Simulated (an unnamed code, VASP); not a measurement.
**Sr: VASP beside the unnamed code**

```
Sr
1.0
    10.64404    0.00000    0.00000
    -5.32202    9.21801    0.00000
     0.00000    0.00000    4.71115
Sr
1
Direct
  0.00000 0.00000 0.00000
```

Alike in both runs: task single point; functional LDA; k mesh 6 × 6 × 8; occupations gaussian, width 0.05 eV; no spin polarisation.

|  | VASP | unnamed code |
| --- | --- | --- |
| version | VASP 6.6.1 | unnamed code |
| potentials or method | VASP PAW LDA potentials, release 64 (Sr_sv) | scalar-relativistic, plane waves, PAW |
| plane-wave cutoff (eV) | 520 | 420 |
| valence electrons in the cell | 10 | 10 |

```tsv
	VASP	unnamed code	unnamed code less VASP
gap on the k mesh at the Fermi level (eV)	0.56	0.56	-0.004
least direct gap on the mesh (eV)	0.58	0.57	-0.004
pressure (GPa)	-0.1	-0.1	0.00
traceless stress, the component that is largest in VASP (GPa)	-0.12	-0.12	0.000
```

LDA's correlation is that of Perdew and Zunger in VASP and of Perdew and Wang (1992) in the unnamed code.

Cost of the runs:

|  | VASP | unnamed code |
| --- | --- | --- |
| wall time | not given | 4.4 s |
| run on | 1 core | 1 thread |
| processor | Intel Xeon Platinum 8559C (Emerald Rapids) | not recorded |
| launch command | `mpirun -np 1 vasp_std > vasp.out` | `dft run input.yaml --threads 1 --pin off --max-ram 1228MiB --backend cpu --events-out ev --progress --plain --runs-dir out` |

Each run was timed once on a host shared with other jobs, which can slow it. A time includes anything else that the run computed. The unnamed code was a development build.
